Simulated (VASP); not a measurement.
Wanted: the native input for a VASP 6.6.1 run.

```
Task                               : single point
Functional                         : HSE06
Potentials or basis                : VASP PAW PBE potentials, release 64 (Li_sv)
Cutoff                             : 650 eV
k mesh                             : 6 × 6 × 6
Occupations                        : gaussian, width 0.1 eV
Spin                               : no spin polarisation
Dipole correction                  : no
Grid for exact exchange (PRECFOCK) : Normal
Further INCAR settings             : ALGO = Normal; EDIFF = 1e-06; NBANDS = 10
Share of exact exchange            : 0.25
Screening parameter                : 0.2079 1/Å
```

Crystal: Li.

```
CELL_PARAMETERS angstrom
3.43415 0.00000 0.00000
0.00000 3.43415 0.00000
0.00000 0.00000 3.43415
ATOMIC_POSITIONS crystal
Li 0.00000 0.00000 0.00000
Li 0.50000 0.50000 0.50000
```

These files were run (other wordings do the same):

POSCAR

```
Li
1.0
    3.4341500000      0.0000000000      0.0000000000
    0.0000000000      3.4341500000      0.0000000000
    0.0000000000      0.0000000000      3.4341500000
Li
2
Direct
    0.0000000000      0.0000000000      0.0000000000
    0.5000000000      0.5000000000      0.5000000000
```

INCAR.step1

```
SYSTEM = Li
  ALGO = Normal
  EDIFF = 1E-5
  ENCUT = 650
  GGA = PE
  GGA_COMPAT = .False.
  ISIF = 2
  ISMEAR = 0
  LASPH = .True.
  LCHARG = .False.
  LREAL = .False.
  LWAVE = .True.
  NBANDS = 10
  NELM = 120
  PREC = Accurate
  SIGMA = 0.1
```

INCAR.step2

```
SYSTEM = Li
  ALGO = Normal
  EDIFF = 1E-6
  ENCUT = 650
  GGA = PE
  GGA_COMPAT = .False.
  HFSCREEN = 0.2079
  ISIF = 2
  ISMEAR = 0
  ISTART = 1
  LASPH = .True.
  LCHARG = .False.
  LHFCALC = .True.
  LREAL = .False.
  LWAVE = .False.
  NBANDS = 10
  NELM = 120
  PREC = Accurate
  PRECFOCK = Normal
  SIGMA = 0.1
```

KPOINTS

```
k-points
0
Gamma
  6 6 6
  0 0 0
```

Potentials or basis: VASP PAW PBE potentials, release 64 (Li_sv).

The run is started by

```console
$ cat potpaw_PBE.64/Li_sv/POTCAR > POTCAR
$ cp INCAR.step1 INCAR
$ mpirun -np 1 vasp_std > vasp.out
$ cp INCAR.step2 INCAR
$ mpirun -np 1 vasp_std > vasp.out
```

Results of the run:

```
Pressure               : 0.0 GPa
Band gap on the k mesh : zero (bands 3 and 4 overlap by 5.18 eV)
```

Caveat: the PAW data sets were made with another functional, which shifts forces and pressure a little.

Run time: 5.8 min on 1 thread of Intel Xeon 8481C, on a shared host, peak memory 0.28 GiB.
